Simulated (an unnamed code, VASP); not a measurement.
# Two plane-wave programs on Al12H

```
Al H
1.0
     5.67885    0.00000    0.00000
     0.00000    5.67885    0.00000
     0.00000    0.00000   21.14135
Al H
12 1
Direct
  0.25000 0.25000 0.18920
  0.25000 0.75000 0.18920
  0.75000 0.25000 0.18920
  0.75000 0.75000 0.18920
  0.00000 0.00000 0.28708
  0.00000 0.50000 0.28708
  0.50000 0.00000 0.28708
  0.50000 0.50000 0.28708
  0.25000 0.25000 0.38509
  0.25000 0.75000 0.38509
  0.75000 0.25000 0.38509
  0.75000 0.75000 0.38509
  0.25000 0.25000 0.44091
```

Alike in both runs: task single point; functional PBEsol; k mesh 5 × 5 × 1; occupations gaussian, width 0.1 eV; no spin polarisation.

|  | VASP | unnamed code |
| --- | --- | --- |
| version | VASP 6.6.1 | unnamed code |
| potentials or method | VASP PAW PBE potentials, release 64 (Al, H) | scalar-relativistic, plane waves, PAW |
| plane-wave cutoff (eV) | 520 | 420 |
| valence electrons in the cell | 37 | 37 |

The unnamed code gave:

```
gap on the k mesh at the Fermi level (eV) : none
rms of the force components (eV/Å)        : 2.994
```

Which values does VASP return?

gap on the k mesh at the Fermi level (eV): none; rms of the force components (eV/Å): 2.967.

VASP's potentials were made for PBE, not for PBEsol. Atom by atom the forces differ by 0.027 eV/Å (rms over components). A gap of «none» marks a metal or a gap that the smearing closes.

Run times:

- unnamed code: 9.1 s of wall time on 1 thread of an Intel Xeon Platinum 8259CL (Skylake/Cascade Lake), started by `dft run input.yaml --threads 1 --pin off --max-ram 3072MiB --backend cpu --events-out ev --progress --plain --runs-dir out`.

Each run was timed once on a host shared with other jobs, which can slow it. A time includes anything else that the run computed. The unnamed code was a development build. These times show the scale of the cost.
